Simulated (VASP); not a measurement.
Wanted: the native input for a VASP 6.6.1 run.

```yaml
Task: single point
Functional: LDA
Potentials_or_basis: VASP PAW LDA potentials, release 64 (Zn, O)
Cutoff: 520 eV
k_mesh: 8 × 8 × 4
Occupations: gaussian, width 0.01 eV
Spin: no spin polarisation
Dipole_correction: no
Further_INCAR_settings: ALGO = Normal; EDIFF = 1e-06; NBANDS = 26
```

The structure of ZnO lies in POSCAR:

```
ZnO
1.0
    3.2508887688      0.0000000000      0.0000000000
   -1.6254443844      2.8153522586      0.0000000000
    0.0000000000      0.0000000000      5.0416632885
Zn O
2 2
Direct
    0.3333333333      0.6666666667      0.4947354781
    0.6666666667      0.3333333333     -0.0052645219
    0.6666666667      0.3333333333      0.3842745219
    0.3333333333      0.6666666667      0.8842745219
```

This cell differs from its parent crystal: in-plane strain +0.02, then relaxed in part.

The input as run:

INCAR

```
SYSTEM = ZnO
  PREC = Accurate
  ENCUT = 520
  EDIFF = 1E-6
  ISMEAR = 0
  SIGMA = 0.01
  LREAL = .FALSE.
  LASPH = .TRUE.
  NELM = 80
  ALGO = Normal
  ISIF = 2
  LWAVE = .FALSE.
  LCHARG = .FALSE.
  GGA = CA
  NBANDS = 26
```

KPOINTS

```
Automatic mesh
0
G
  8 8 4
  0 0 0
```

Potentials or basis: VASP PAW LDA potentials, release 64 (Zn, O).

Run with:

```sh
$ cat potpaw_LDA.64/Zn/POTCAR potpaw_LDA.64/O/POTCAR > POTCAR
$ mpirun -np 1 vasp_std > vasp.out
```

It gave:

* Pressure: -1.8 GPa
* Largest force: 0.007 eV/Å
* Band gap on the k mesh: 0.83 eV

Caveat: the cell differs from its parent crystal (in-plane strain +0.02, then relaxed in part).

Run time: 42 s on 1 thread of Intel Xeon 8259CL, on a shared host, peak memory 0.16 GiB.
